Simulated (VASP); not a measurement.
# Mo (Im-3m) in VASP: single point with PBE

Aim: the single point of Mo with PBE.

All numbers are computed with VASP 6.6.1; they aren't measurements. Logs are shortened: lines on timing, memory, paths and dates and some standing lists are left out, and cuts for length are marked.

### 1 The cell of the first run

The structure is cubic, space group Im-3m (No. 229). Conventional cell: a = 3.161 Å, b = 3.161 Å, c = 3.161 Å, α = 90.00°, β = 90.00°, γ = 90.00°. Within 3.6 Å of Mo (site symmetry m-3m) lie 14 Mo at 2.74 to 3.16 Å.

### 2 Single point, PBE

Contents of INCAR:

```
SYSTEM = Mo
PREC     = Accurate       ! precision mode
ENCUT    = 520            ! plane-wave cutoff, eV
EDIFF    = 1E-7           ! SCF threshold, eV
ISMEAR   = 0              ! smearing method
SIGMA    = 0.1            ! smearing width, eV
LREAL    = Auto         
LASPH    = .True.         ! aspherical terms in the spheres
NELM     = 100            ! most SCF steps
ALGO     = Fast           ! electronic algorithm
ISIF     = 2              ! what is computed and relaxed
LWAVE    = .False.        ! write WAVECAR
LCHARG   = .True.         ! write CHGCAR
GGA      = PE             ! functional
LVHAR    = .True.       
NBANDS   = 246            ! bands
KPAR     = 4
```

Contents of KPOINTS:

```
regular mesh
0
Gamma
  4 4 4
  0 0 0
```

Contents of POSCAR:

```
Mo
1.0
    0.0000000000     -6.3212043501      6.3212043501
    6.3212043501     -6.3212043501      0.0000000000
    6.3212043501      0.0000000000      6.3212043501
Mo
32
Direct
    0.0000000000      0.5000000000      0.0000000000
    0.5000000000      0.5000000000      0.0000000000
    0.1250000000      0.6250000000      0.1250000000
    0.6250000000      0.6250000000      0.1250000000
    0.2500000000      0.7500000000      0.2500000000
    0.7500000000      0.7500000000      0.2500000000
    0.3750000000      0.8750000000      0.3750000000
    0.8750000000      0.8750000000      0.3750000000
    0.0000000000      0.0000000000      0.0000000000
    0.5000000000      0.0000000000      0.0000000000
    0.1250000000      0.1250000000      0.1250000000
    0.6250000000      0.1250000000      0.1250000000
    0.2500000000      0.2500000000      0.2500000000
    0.7500000000      0.2500000000      0.2500000000
    0.3750000000      0.3750000000      0.3750000000
    0.0000000000      0.5000000000      0.5000000000
    0.8750000000      0.3750000000      0.3750000000
    0.5000000000      0.5000000000      0.5000000000
    0.1250000000      0.6250000000      0.6250000000
    0.6250000000      0.6250000000      0.6250000000
    0.2500000000      0.7500000000      0.7500000000
    0.7500000000      0.7500000000      0.7500000000
    0.3750000000      0.8750000000      0.8750000000
    0.8750000000      0.8750000000      0.8750000000
    0.0000000000      0.0000000000      0.5000000000
    0.5000000000      0.0000000000      0.5000000000
    0.1250000000      0.1250000000      0.6250000000
    0.6250000000      0.1250000000      0.6250000000
    0.2500000000      0.2500000000      0.7500000000
    0.7500000000      0.2500000000      0.7500000000
    0.3750000000      0.3750000000      0.8750000000
    0.8750000000      0.3750000000      0.8750000000
```

Potentials or basis: VASP PAW PBE potentials, release 64 (Mo_sv).

Command:

```bash
> cat potpaw_PBE.64/Mo_sv/POTCAR > POTCAR
> mpirun -np 4 vasp_std > vasp.out
```

OUTCAR:

```text
SYSTEM = Mo
   PREC = Accurate
   ENCUT = 520
   EDIFF = 1E-7
   ISMEAR = 0
   LREAL = Auto
   LASPH = .True.
   NELM = 100
   ISIF = 2
   GGA = PE

 ion  position               nearest neighbor table
   1  0.000  0.500  0.000-   3 2.74   4 2.74  11 2.74  17 2.74  19 2.74  24 2.74  31 2.74  32 2.74
                            21 3.16  22 3.16  14 3.16  29 3.16   6 3.16  13 3.16
   2  0.500  0.500  0.000-   3 2.74   4 2.74  12 2.74  15 2.74  20 2.74  23 2.74  31 2.74  32 2.74
                            21 3.16  22 3.16  14 3.16  30 3.16   5 3.16  13 3.16
   3  0.125  0.625  0.125-   1 2.74   2 2.74   5 2.74   6 2.74   9 2.74  13 2.74  16 2.74  21 2.74
                             8 3.16  17 3.16  15 3.16  23 3.16  24 3.16  31 3.16
   4  0.625  0.625  0.125-   1 2.74   2 2.74   5 2.74   6 2.74  10 2.74  14 2.74  18 2.74  22 2.74
                            17 3.16   7 3.16  15 3.16  23 3.16  24 3.16  32 3.16
   5  0.250  0.750  0.250-   3 2.74   4 2.74   7 2.74   8 2.74  11 2.74  15 2.74  19 2.74  23 2.74
                             9 3.16  16 3.16  18 3.16  10 3.16   2 3.16  25 3.16
   6  0.750  0.750  0.250-   3 2.74   4 2.74   7 2.74   8 2.74  12 2.74  17 2.74  20 2.74  24 2.74
                            16 3.16   9 3.16  18 3.16  10 3.16   1 3.16  26 3.16
   7  0.375  0.875  0.375-   5 2.74   6 2.74  10 2.74  13 2.74  18 2.74  21 2.74  25 2.74  26 2.74
                            19 3.16  20 3.16  12 3.16   4 3.16  11 3.16  27 3.16
   8  0.875  0.875  0.375-   5 2.74   6 2.74   9 2.74  14 2.74  16 2.74  22 2.74  25 2.74  26 2.74
                            19 3.16  20 3.16  12 3.16   3 3.16  11 3.16  28 3.16
   9  0.000  0.000  0.000-   3 2.74   8 2.74  11 2.74  12 2.74  23 2.74  24 2.74  27 2.74  32 2.74
[... 33 lines left out ...]
  26  0.500  0.000  0.500-   7 2.74   8 2.74  12 2.74  15 2.74  20 2.74  23 2.74  27 2.74  28 2.74
                            21 3.16  22 3.16  14 3.16   6 3.16  13 3.16  29 3.16
  27  0.125  0.125  0.625-   9 2.74  13 2.74  16 2.74  21 2.74  25 2.74  26 2.74  29 2.74  30 2.74
                            24 3.16   7 3.16  17 3.16  15 3.16  23 3.16  32 3.16
  28  0.625  0.125  0.625-  10 2.74  14 2.74  18 2.74  22 2.74  25 2.74  26 2.74  29 2.74  30 2.74
                            24 3.16  17 3.16   8 3.16  15 3.16  23 3.16  31 3.16
  29  0.250  0.250  0.750-  11 2.74  15 2.74  19 2.74  23 2.74  27 2.74  28 2.74  31 2.74  32 2.74
                             1 3.16  26 3.16   9 3.16  16 3.16  18 3.16  10 3.16
  30  0.750  0.250  0.750-  12 2.74  17 2.74  20 2.74  24 2.74  27 2.74  28 2.74  31 2.74  32 2.74
                             2 3.16  25 3.16  16 3.16   9 3.16  18 3.16  10 3.16
  31  0.375  0.375  0.875-   1 2.74   2 2.74  10 2.74  13 2.74  18 2.74  21 2.74  29 2.74  30 2.74
                            19 3.16  20 3.16  12 3.16  28 3.16   3 3.16  11 3.16
  32  0.875  0.375  0.875-   1 2.74   2 2.74   9 2.74  14 2.74  16 2.74  22 2.74  29 2.74  30 2.74
                            19 3.16  20 3.16  12 3.16  27 3.16   4 3.16  11 3.16

  LATTYP: Found a face centered cubic cell.
 ALAT       =    12.6424087002

  Lattice vectors:

 A1 = (   0.0000000000,  -6.3212043501,   6.3212043501)
 A2 = (   6.3212043501,  -6.3212043501,   0.0000000000)
 A3 = (   6.3212043501,   0.0000000000,   6.3212043501)

Analysis of symmetry for initial positions (statically):
=====================================================================
 Subroutine PRICEL returns following result:

  LATTYP: Found a body centered cubic cell.
 ALAT       =     3.1606021751

  Lattice vectors:

 A1 = (  -1.5803010875,   1.5803010875,  -1.5803010875)
 A2 = (   1.5803010875,  -1.5803010875,  -1.5803010875)
 A3 = (  -1.5803010875,  -1.5803010875,   1.5803010875)

  32 primitive cells build up your supercell.

 Routine SETGRP: Setting up the symmetry group for a
 face centered cubic supercell.

 Subroutine GETGRP returns: Found 48 space group operations
 (whereof 48 operations were pure point group operations)
 out of a pool of 48 trial point group operations.

The static configuration has the point symmetry O_h .

Analysis of symmetry for dynamics (positions and initial velocities):
=====================================================================
 Subroutine PRICEL returns following result:

  LATTYP: Found a body centered cubic cell.
 ALAT       =     3.1606021751

  Lattice vectors:

 A1 = (  -1.5803010875,   1.5803010875,  -1.5803010875)
 A2 = (   1.5803010875,  -1.5803010875,  -1.5803010875)
 A3 = (  -1.5803010875,  -1.5803010875,   1.5803010875)

  32 primitive cells build up your supercell.

 Routine SETGRP: Setting up the symmetry group for a
 face centered cubic supercell.

 Subroutine GETGRP returns: Found 48 space group operations
 (whereof 48 operations were pure point group operations)
 out of a pool of 48 trial point group operations.

[... 39 lines left out ...]
     0.019774713 -0.019774713 -0.019774713     0.000000000  0.250000000  0.000000000
     0.019774713  0.019774713  0.019774713     0.000000000  0.000000000  0.250000000

  Length of vectors
     0.034250807  0.034250807  0.034250807

  Shift w.r.t. Gamma in fractional coordinates (k-lattice)
     0.000000000  0.000000000  0.000000000

 Subroutine IBZKPT returns following result:
 ===========================================

 Found      8 irreducible k-points:

 Following reciprocal coordinates:
            Coordinates               Weight
  0.000000  0.000000  0.000000      1.000000
  0.250000  0.000000  0.000000      8.000000
  0.500000  0.000000  0.000000      4.000000
  0.250000  0.250000  0.000000      6.000000
  0.500000  0.250000  0.000000     24.000000
 -0.250000  0.250000  0.000000     12.000000
  0.500000  0.500000  0.000000      3.000000
 -0.250000  0.500000  0.250000      6.000000
   k-points           NKPTS =      8   k-points in BZ     NKDIM =      8   number of bands    NBANDS=    246
   number of dos      NEDOS =    301   number of ions     NIONS =     32
   total plane-waves  NPLWV = 343000
   dimension x,y,z NGX =    70 NGY =   70 NGZ =   70
   dimension x,y,z NGXF=   140 NGYF=  140 NGZF=  140
   ions per type =              32
   NGX,Y,Z   is equivalent  to a cutoff of  13.02, 13.02, 13.02 a.u.
   NGXF,Y,Z  is equivalent  to a cutoff of  26.04, 26.04, 26.04 a.u.
 SYSTEM =  Mo
   PREC   = accura    normal or accurate (medium, high low for compatibility)
   ISTART =      0    job   : 0-new  1-cont  2-samecut
   ICHARG =      2    charge: 1-file 2-atom 10-const
   ISPIN  =      1    spin polarized calculation?
   LNONCOLLINEAR =      F non collinear calculations
   LSORBIT =      F    spin-orbit coupling
   LASPH  =      T    aspherical Exc in radial PAW
   ENCUT  =  520.0 eV  38.22 Ry    6.18 a.u.  16.62 16.62 16.62*2*pi/ulx,y,z
   NELM   =    100;   NELMIN=  2; NELMDL= -5     # of ELM steps
   EDIFF  = 0.1E-06   stopping-criterion for ELM
   LREAL  =      T    real-space projection
   EDIFFG = 0.1E-05   stopping-criterion for IOM
   NSW    =      0    number of steps for IOM
   IBRION =     -1    ionic relax: 0-MD 1-quasi-New 2-CG
   NFREE  =      0    steps in history (QN), initial steepest desc. (CG)
   ISIF   =      2    stress and relaxation
   ISYM   =      2    0-nonsym 1-usesym 2-fastsym
   POTIM  = 0.5000    time-step for ionic-motion
   TEBEG  =    0.0;   TEEND  =   0.0 temperature during run
   PSTRESS=    0.0 pullay stress
   NELECT =     448.0000    total number of electrons
   NUPDOWN=      -1.0000    fix difference up-down
   EMIN   =  10.00;   EMAX   =-10.00  energy-range for DOS
   EFERMI =   0.00;   METHOD = LEGACY
   ISMEAR =     0;   SIGMA  =   0.10  broadening in eV -4-tet -1-fermi 0-gaus
   EFERMI_NEDOS =   21; number of points for ismear=-14 and -15
   IALGO  =     68    algorithm
   IMIX   =      4    mixing-type and parameters
     AMIX     =   0.40;   BMIX     =  1.00
     AMIX_MAG =   1.60;   BMIX_MAG =  1.00
  volume/ion in A,a.u.               =      15.79       106.53
  Fermi-wavevector in a.u.,A,eV,Ry     =   1.572863  2.972281 33.659443  2.473899
  Thomas-Fermi vector in A             =   2.674234
   LORBIT       =      0    0 simple, 1 ext, 2 COOP (PROOUT), +10 PAW based schemes
   GGA     = PE    functional components
   LHFCALC =     F    Hartree Fock is set to
   AEXX    =    0.0000 exact exchange contribution
   IVDW    =     0    specifies the selected vdW correction
   LEPSILON=     F    determine dielectric tensor
   LRPA    =     F    only Hartree local field effects (RPA)
 non-spin polarized calculation
 RMM-DIIS sequential band-by-band and
 Gauss-broadening in eV      SIGMA  =   0.10
  energy-cutoff  :      520.00
  volume of cell :      505.16
 maximum number of plane-waves:     13640
 NGX is ok and might be reduce to    70

 number of electron     447.9999991 magnetization

 Free energy of the ion-electron system (eV)
  ---------------------------------------------------
  ext. energy  EPLUGINS =         0.00000000
  ---------------------------------------------------
  free energy    TOTEN  =      -349.89252527 eV

  energy without entropy =     -349.77601576  energy(sigma->0) =     -349.83427051

 E-fermi :  12.4495     XC(G=0): -13.3359

 val. band max:       12.4187419835   @ k =  -0.2500   0.2500   0.0000
 cond. band min:      12.4595616220   @ k =   0.5000   0.2500   0.0000
 fundamental gap:      0.0408196385
 Fermi energy:        12.4495149938

 k-point     1 :       0.0000    0.0000    0.0000
  band No.  band energies     occupation
      1     -48.8498      2.00000
      2     -48.6825      2.00000
      3     -48.6825      2.00000
      4     -48.6825      2.00000
      5     -48.6825      2.00000
      6     -48.6825      2.00000
[... 1901 lines left out ...]
    235      12.9980      0.00000
    236      12.9985      0.00000
 [bands above 236 left out]

------------------------ aborting loop because EDIFF is reached ----------------------------------------

  FORCE on cell =-STRESS in cart. coord.  units (eV):
  Direction    XX          YY          ZZ          XY          YZ          ZX
  --------------------------------------------------------------------------------------
  -------------------------------------------------------------------------------------
  Total        2.1481551      2.1481551      2.1481551     -0.0000000      0.0000000      0.0000000
  in kB        6.8131309      6.8131309      6.8131309     -0.0000000      0.0000000      0.0000000
  external PRESSURE =       6.8131309 kB  Pullay stress =       0.0000000 kB

 VOLUME and BASIS-vectors are now :
 -----------------------------------------------------------------------------
  energy-cutoff  :      520.00
  volume of cell :      505.16
      direct lattice vectors                 reciprocal lattice vectors
     0.000000000 -6.321204350  6.321204350    -0.079098851 -0.079098851  0.079098851
     6.321204350 -6.321204350  0.000000000     0.079098851 -0.079098851 -0.079098851
     6.321204350  0.000000000  6.321204350     0.079098851  0.079098851  0.079098851

 POSITION                                       TOTAL-FORCE (eV/Angst)
 -----------------------------------------------------------------------------------
      3.16060     -3.16060      0.00000         0.000000      0.000000      0.000000
      3.16060     -6.32120      3.16060         0.000000     -0.000000     -0.000000
      4.74090     -4.74090      1.58030        -0.000000     -0.000000      0.000000
      4.74090     -7.90151      4.74090        -0.000000      0.000000      0.000000
      6.32120     -6.32120      3.16060        -0.000000     -0.000000      0.000000
      6.32120     -9.48181      6.32120         0.000000      0.000000     -0.000000
[... 24 lines left out ...]
      7.90151     -4.74090      7.90151         0.000000      0.000000      0.000000
      7.90151     -7.90151     11.06211        -0.000000      0.000000      0.000000
 -----------------------------------------------------------------------------------
    total drift:                                0.000000     -0.000000      0.000000

  FREE ENERGIE OF THE ION-ELECTRON SYSTEM (eV)
  ---------------------------------------------------
  free  energy   TOTEN  =      -349.8925252659 eV

  energy  without entropy=     -349.7760157628  energy(sigma->0) =     -349.83427051
```

Run time: 37 min. Hardware: 4 MPI ranks of Oxide Virtual Turin-like, shared host; peak memory 1.2 GiB.

What came out:

```
Free energy            : -349.8925 eV
Pressure               : 0.7 GPa
Band gap on the k mesh : zero (bands 224 and 225 overlap by 0.24 eV)
```

Levels at points of the mesh, in eV from the Fermi level:
```tsv
k point	band 220	band 221	band 222	band 223	band 224	band 225	band 226	band 227	band 228	band 229
(0.00, 0.00, 0.00)	-0.63	-0.63	-0.63	-0.63	-0.63	0.84	0.84	0.84	0.84	0.84
(0.50, 0.00, 0.00)	-0.67	-0.67	-0.67	-0.21	-0.21	0.16	0.16	0.16	0.16	0.16
(0.50, 0.50, 0.00)	-0.77	-0.61	-0.61	-0.61	-0.61	0.08	0.08	0.29	0.29	0.29
```

The gap in the log of VASP goes by the Fermi energy; the results here count the filled bands.